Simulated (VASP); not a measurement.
# TiO2 (Pbcn) in VASP: relaxation of the atoms with PBE

Aim: the relaxation of the atoms of TiO2 with PBE.

All numbers are computed with VASP 6.6.1; they aren't measurements. Logs are shortened: lines on timing, memory, paths and dates and some standing lists are left out, and cuts for length are marked.

## 1. The cell of the first run

It takes space group Pbcn (No. 60, orthorhombic). The conventional cell has a = 4.515 Å, b = 5.497 Å, c = 4.939 Å, α = 90.00°, β = 90.00°, γ = 90.00°. Ti (site symmetry 2) has 6 O at 1.89 to 2.05 Å within 2.5 Å. Within 2.6 Å of O (site symmetry 1) lie 3 Ti at 1.89 to 2.05 Å and 2 O at 2.51 to 2.52 Å.

## 2. Relaxation of the atoms, PBE

Contents of INCAR:

```
SYSTEM = TiO2
ALGO = Normal
EDIFF = 1E-6
EDIFFG = -0.02
ENCUT = 520
GGA = PE
IBRION = 2
ISIF = 2
ISMEAR = -1
KPAR = 2
LASPH = .TRUE.
LCHARG = .FALSE.
LREAL = .FALSE.
LWAVE = .FALSE.
NELM = 100
NSW = 80
PREC = Accurate
SIGMA = 0.02
```

Contents of KPOINTS:

```
k-points
0
G
  5 4 4
  0 0 0
```

Contents of POSCAR:

```
TiO2
1.0
    4.5150000000      0.0000000000      0.0000000000
    0.0000000000      5.4970000000      0.0000000000
    0.0000000000      0.0000000000      4.9390000000
Ti O
4 8
Direct
    0.0000000000      0.1710000000      0.2500000000
    0.5000000000      0.3290000000      0.7500000000
    0.0000000000      0.8290000000      0.7500000000
    0.5000000000      0.6710000000      0.2500000000
    0.2860000000      0.3760000000      0.4120000000
    0.2140000000      0.1240000000      0.9120000000
    0.7860000000      0.1240000000      0.5880000000
    0.7140000000      0.3760000000      0.0880000000
    0.7140000000      0.6240000000      0.5880000000
    0.7860000000      0.8760000000      0.0880000000
    0.2140000000      0.8760000000      0.4120000000
    0.2860000000      0.6240000000      0.9120000000
```

Potentials or basis: VASP PAW PBE potentials, release 64 (Ti_sv, O).

The run is started by

```sh
$ cat potpaw_PBE.64/Ti_sv/POTCAR potpaw_PBE.64/O/POTCAR > POTCAR
$ mpirun -np 2 vasp_std > vasp.out
```

OUTCAR:

```text
SYSTEM = TiO2
   EDIFF = 1E-6
   EDIFFG = -0.02
   ENCUT = 520
   GGA = PE
   IBRION = 2
   ISIF = 2
   ISMEAR = -1
   LASPH = .TRUE.
   LREAL = .FALSE.
   NELM = 100
   NSW = 80
   PREC = Accurate

 ion  position               nearest neighbor table
   1  0.000  0.171  0.250-   5 1.89   8 1.89   7 1.95   6 1.95  10 2.05  11 2.05
   2  0.500  0.329  0.750-   6 1.89   7 1.89   5 1.95   8 1.95   9 2.05  12 2.05
   3  0.000  0.829  0.750-   9 1.89  12 1.89  11 1.95  10 1.95   6 2.05   7 2.05
   4  0.500  0.671  0.250-  10 1.89  11 1.89   9 1.95  12 1.95   5 2.05   8 2.05
   5  0.286  0.376  0.412-   1 1.89   2 1.95   4 2.05
   6  0.214  0.124  0.912-   2 1.89   1 1.95   3 2.05
   7  0.786  0.124  0.588-   2 1.89   1 1.95   3 2.05
   8  0.714  0.376  0.088-   1 1.89   2 1.95   4 2.05
   9  0.714  0.624  0.588-   3 1.89   4 1.95   2 2.05
  10  0.786  0.876  0.088-   4 1.89   3 1.95   1 2.05
  11  0.214  0.876  0.412-   4 1.89   3 1.95   1 2.05
  12  0.286  0.624  0.912-   3 1.89   4 1.95   2 2.05

  LATTYP: Found a simple orthorhombic cell.
 ALAT       =     4.5150000000
 B/A-ratio  =     1.0939091916
 C/A-ratio  =     1.2174972315

  Lattice vectors:

 A1 = (  -4.5150000000,   0.0000000000,   0.0000000000)
 A2 = (   0.0000000000,   0.0000000000,   4.9390000000)
 A3 = (   0.0000000000,   5.4970000000,   0.0000000000)

Analysis of symmetry for initial positions (statically):
=====================================================================
 Subroutine PRICEL returns:
 Original cell was already a primitive cell.

 Routine SETGRP: Setting up the symmetry group for a
 simple orthorhombic supercell.

 Subroutine GETGRP returns: Found  8 space group operations
 (whereof  2 operations were pure point group operations)
 out of a pool of  8 trial point group operations.

The static configuration has the point symmetry S_2 .
 The point group associated with its full space group is D_2h.

Analysis of symmetry for dynamics (positions and initial velocities):
=====================================================================
 Subroutine PRICEL returns:
 Original cell was already a primitive cell.

 Routine SETGRP: Setting up the symmetry group for a
 simple orthorhombic supercell.

 Subroutine GETGRP returns: Found  8 space group operations
 (whereof  2 operations were pure point group operations)
 out of a pool of  8 trial point group operations.

The dynamic configuration has the point symmetry S_2 .
 The point group associated with its full space group is D_2h.

 Subroutine INISYM returns: Found  8 space group operations
 (whereof  2 operations are pure point group operations),
 and found     1 'primitive' translations

----------------------------------------------------------------------------------------

                                     Primitive cell

  volume of cell :     122.5808

  direct lattice vectors                    reciprocal lattice vectors
     4.515000000  0.000000000  0.000000000     0.221483942  0.000000000  0.000000000
     0.000000000  5.497000000  0.000000000     0.000000000  0.181917409  0.000000000
     0.000000000  0.000000000  4.939000000     0.000000000  0.000000000  0.202470136

  length of vectors
     4.515000000  5.497000000  4.939000000     0.221483942  0.181917409  0.202470136

  position of ions in fractional coordinates (direct lattice)
     0.000000000  0.171000000  0.250000000
     0.500000000  0.329000000  0.750000000
     0.000000000  0.829000000  0.750000000
     0.500000000  0.671000000  0.250000000
     0.286000000  0.376000000  0.412000000
     0.214000000  0.124000000  0.912000000
     0.786000000  0.124000000  0.588000000
     0.714000000  0.376000000  0.088000000
     0.714000000  0.624000000  0.588000000
     0.786000000  0.876000000  0.088000000
     0.214000000  0.876000000  0.412000000
     0.286000000  0.624000000  0.912000000

  ion indices of the primitive-cell ions
   primitive index   ion index
                 1           1
                 2           2
                 3           3
                 4           4
                 5           5
                 6           6
                 7           7
                 8           8
                 9           9
                10          10
                11          11
                12          12

----------------------------------------------------------------------------------------

 KPOINTS: k-points

Automatic generation of k-mesh.
 Grid dimensions read from file:
 generate k-points for:    5    4    4

 Generating k-lattice:

  Cartesian coordinates                     Fractional coordinates (reciprocal lattice)
     0.044296788  0.000000000  0.000000000     0.200000000  0.000000000  0.000000000
     0.000000000  0.045479352  0.000000000     0.000000000  0.250000000  0.000000000
     0.000000000  0.000000000  0.050617534     0.000000000  0.000000000  0.250000000

  Length of vectors
     0.044296788  0.045479352  0.050617534

  Shift w.r.t. Gamma in fractional coordinates (k-lattice)
     0.000000000  0.000000000  0.000000000

 Subroutine IBZKPT returns following result:
 ===========================================

 Found     27 irreducible k-points:

 Following reciprocal coordinates:
            Coordinates               Weight
  0.000000  0.000000  0.000000      1.000000
  0.200000  0.000000  0.000000      2.000000
  0.400000  0.000000  0.000000      2.000000
  0.000000  0.250000  0.000000      2.000000
  0.200000  0.250000  0.000000      4.000000
  0.400000  0.250000  0.000000      4.000000
[... 16 lines left out ...]
  0.200000  0.250000  0.500000      4.000000
  0.400000  0.250000  0.500000      4.000000
 [... further k-points ...]
   k-points           NKPTS =     27   k-points in BZ     NKDIM =     27   number of bands    NBANDS=     57
   number of dos      NEDOS =    301   number of ions     NIONS =     12
   total plane-waves  NPLWV =  60480
   dimension x,y,z NGX =    36 NGY =   42 NGZ =   40
   dimension x,y,z NGXF=    72 NGYF=   84 NGZF=   80
   ions per type =               4   8
   NGX,Y,Z   is equivalent  to a cutoff of  13.26, 12.70, 13.46 a.u.
   NGXF,Y,Z  is equivalent  to a cutoff of  26.51, 25.40, 26.93 a.u.
 SYSTEM =  TiO2
   PREC   = accura    normal or accurate (medium, high low for compatibility)
   ISTART =      0    job   : 0-new  1-cont  2-samecut
   ICHARG =      2    charge: 1-file 2-atom 10-const
   ISPIN  =      1    spin polarized calculation?
   LNONCOLLINEAR =      F non collinear calculations
   LSORBIT =      F    spin-orbit coupling
   LASPH  =      T    aspherical Exc in radial PAW
   ENCUT  =  520.0 eV  38.22 Ry    6.18 a.u.   8.39 10.22  9.18*2*pi/ulx,y,z
   NELM   =    100;   NELMIN=  2; NELMDL= -5     # of ELM steps
   EDIFF  = 0.1E-05   stopping-criterion for ELM
   LREAL  =      F    real-space projection
   EDIFFG = -.2E-01   stopping-criterion for IOM
   NSW    =     80    number of steps for IOM
   IBRION =      2    ionic relax: 0-MD 1-quasi-New 2-CG
   NFREE  =      1    steps in history (QN), initial steepest desc. (CG)
   ISIF   =      2    stress and relaxation
   ISYM   =      2    0-nonsym 1-usesym 2-fastsym
   POTIM  = 0.5000    time-step for ionic-motion
   TEBEG  =    0.0;   TEEND  =   0.0 temperature during run
   PSTRESS=    0.0 pullay stress
   NELECT =      96.0000    total number of electrons
   NUPDOWN=      -1.0000    fix difference up-down
   EMIN   =  10.00;   EMAX   =-10.00  energy-range for DOS
   EFERMI =   0.00;   METHOD = LEGACY
   ISMEAR =    -1;   SIGMA  =   0.02  broadening in eV -4-tet -1-fermi 0-gaus
   EFERMI_NEDOS =   21; number of points for ismear=-14 and -15
   IALGO  =     38    algorithm
   IMIX   =      4    mixing-type and parameters
     AMIX     =   0.40;   BMIX     =  1.00
     AMIX_MAG =   1.60;   BMIX_MAG =  1.00
  volume/ion in A,a.u.               =      10.22        68.93
  Fermi-wavevector in a.u.,A,eV,Ry     =   1.509006  2.851609 30.981829  2.277100
  Thomas-Fermi vector in A             =   2.619386
   LORBIT       =      0    0 simple, 1 ext, 2 COOP (PROOUT), +10 PAW based schemes
   GGA     = PE    functional components
   LHFCALC =     F    Hartree Fock is set to
   AEXX    =    0.0000 exact exchange contribution
   IVDW    =     0    specifies the selected vdW correction
   LEPSILON=     F    determine dielectric tensor
   LRPA    =     F    only Hartree local field effects (RPA)
 conjugate gradient relaxation of ions
 non-spin polarized calculation
  energy-cutoff  :      520.00
  volume of cell :      122.58
 maximum number of plane-waves:      3320
 NGX is ok and might be reduce to    36

--------------------------------------- Ionic step        1  -------------------------------------------

 number of electron      95.9999961 magnetization

 Free energy of the ion-electron system (eV)
  ---------------------------------------------------
  ext. energy  EPLUGINS =         0.00000000
  ---------------------------------------------------
  free energy    TOTEN  =      -107.13303985 eV

  energy without entropy =     -107.13303985  energy(sigma->0) =     -107.13303985

------------------------ aborting loop because EDIFF is reached ----------------------------------------

  FORCE on cell =-STRESS in cart. coord.  units (eV):
  Direction    XX          YY          ZZ          XY          YZ          ZX
  --------------------------------------------------------------------------------------
  -------------------------------------------------------------------------------------
  Total        7.5913248      4.6629781      4.9863176      0.0000000      0.0000000      0.0000000
  in kB       99.2214651     60.9468750     65.1730432      0.0000000      0.0000000      0.0000000
  external PRESSURE =      75.1137944 kB  Pullay stress =       0.0000000 kB
[... 119 lines left out ...]
  FREE ENERGIE OF THE ION-ELECTRON SYSTEM (eV)
  ---------------------------------------------------
  free  energy   TOTEN  =      -107.2765981809 eV

  energy  without entropy=     -107.2765981809  energy(sigma->0) =     -107.27659818

[... ionic steps 4 to 7 ...]

--------------------------------------- Ionic step        8  -------------------------------------------

 number of electron      96.0000012 magnetization

------------------------ aborting loop because EDIFF is reached ----------------------------------------
[... 87 lines left out ...]
--------------------------------------- Ionic step       10  -------------------------------------------

 number of electron      96.0000011 magnetization

 Free energy of the ion-electron system (eV)
  ---------------------------------------------------
  ext. energy  EPLUGINS =         0.00000000
  ---------------------------------------------------
  free energy    TOTEN  =      -107.33380873 eV

  energy without entropy =     -107.33380873  energy(sigma->0) =     -107.33380873

 E-fermi :   5.2011     XC(G=0): -11.5514

 val. band max:        4.7191601740   @ k =   0.0000   0.0000   0.0000
 cond. band min:       7.3192872658   @ k =   0.0000   0.0000   0.5000
 fundamental gap:      2.6001270918
 Fermi energy:         5.2011464209

 k-point     1 :       0.0000    0.0000    0.0000
  band No.  band energies     occupation
      1     -51.7324      2.00000
      2     -51.7097      2.00000
      3     -51.7028      2.00000
      4     -51.6976      2.00000
      5     -28.1718      2.00000
      6     -28.0971      2.00000
[... 1429 lines left out ...]
     56       8.3470      0.00000
     57       8.5550      0.00000

 [... further k-points ...]

------------------------ aborting loop because EDIFF is reached ----------------------------------------

  FORCE on cell =-STRESS in cart. coord.  units (eV):
  Direction    XX          YY          ZZ          XY          YZ          ZX
  --------------------------------------------------------------------------------------
  -------------------------------------------------------------------------------------
  Total        5.2084907      4.9567615      3.0091367      0.0000000      0.0000000     -0.0000000
  in kB       68.0769292     64.7867340     39.3305467      0.0000000      0.0000000     -0.0000000
  external PRESSURE =      57.3980700 kB  Pullay stress =       0.0000000 kB
[... 27 lines left out ...]
  FREE ENERGIE OF THE ION-ELECTRON SYSTEM (eV)
  ---------------------------------------------------
  free  energy   TOTEN  =      -107.3338087291 eV

  energy  without entropy=     -107.3338087291  energy(sigma->0) =     -107.33380873

 reached required accuracy - stopping structural energy minimisation
```

It took 9.8 min on 2 MPI ranks of Intel Xeon Platinum 8259CL at 2.50GHz (Skylake/Cascade Lake), shared host; peak memory 0.31 GiB.

Results:

```yaml
Free_energy: -107.3338 eV
Energy_gained_by_relaxing: 16.7 meV/atom
Ionic_steps: 10
Pressure_after_relaxing: 5.7 GPa
Largest_force_after_relaxing: 0.010 eV/Å
Band_gap_on_the_k_mesh: 2.60 eV (least direct gap 2.63 eV)
```

Forces in eV/Å, atoms in the order of the input:
```
Ti   0.000  0.005  0.000
Ti   0.000 -0.005  0.000
Ti   0.000 -0.005  0.000
Ti   0.000  0.005  0.000
O   -0.007 -0.006 -0.005
O    0.007  0.006 -0.005
O   -0.007  0.006  0.005
O    0.007 -0.006  0.005
O    0.007  0.006  0.005
O   -0.007 -0.006  0.005
O    0.007 -0.006 -0.005
O   -0.007  0.006 -0.005
```

Step by step:
| step | energy change (eV) | largest force (eV/Å) | pressure (GPa) |
| --- | --- | --- | --- |
| 1 | 0.0000 | 0.6950 | 7.51 |
| 2 | -0.1258 | 0.3168 | 7.26 |
| 3 | -0.1436 | 0.3124 | 7.33 |
| 4 | -0.1790 | 0.1764 | 6.66 |
| 5 | -0.1933 | 0.1091 | 5.98 |
| 6 | -0.1933 | 0.1157 | 5.94 |
| 7 | -0.1969 | 0.0860 | 5.87 |
| 8 | -0.2005 | 0.0293 | 5.69 |
| 9 | -0.2005 | 0.0273 | 5.70 |
| 10 | -0.2008 | 0.0104 | 5.74 |

Final structure:
```cif
data_structure
_symmetry_space_group_name_H-M 'P 1'
_symmetry_Int_Tables_number 1
_cell_length_a 4.5150
_cell_length_b 5.4970
_cell_length_c 4.9390
_cell_angle_alpha 90.000
_cell_angle_beta 90.000
_cell_angle_gamma 90.000
_cell_volume 122.58
loop_
_atom_site_label
_atom_site_type_symbol
_atom_site_fract_x
_atom_site_fract_y
_atom_site_fract_z
_atom_site_occupancy
Ti1 Ti 0.00000 0.17387 0.25000 1
Ti2 Ti 0.50000 0.32613 0.75000 1
Ti3 Ti 0.00000 0.82613 0.75000 1
Ti4 Ti 0.50000 0.67387 0.25000 1
O1 O 0.27041 0.38237 0.41973 1
O2 O 0.22959 0.11763 0.91973 1
O3 O 0.77041 0.11763 0.58027 1
O4 O 0.72959 0.38237 0.08027 1
O5 O 0.72959 0.61763 0.58027 1
O6 O 0.77041 0.88237 0.08027 1
O7 O 0.22959 0.88237 0.41973 1
O8 O 0.27041 0.61763 0.91973 1
```
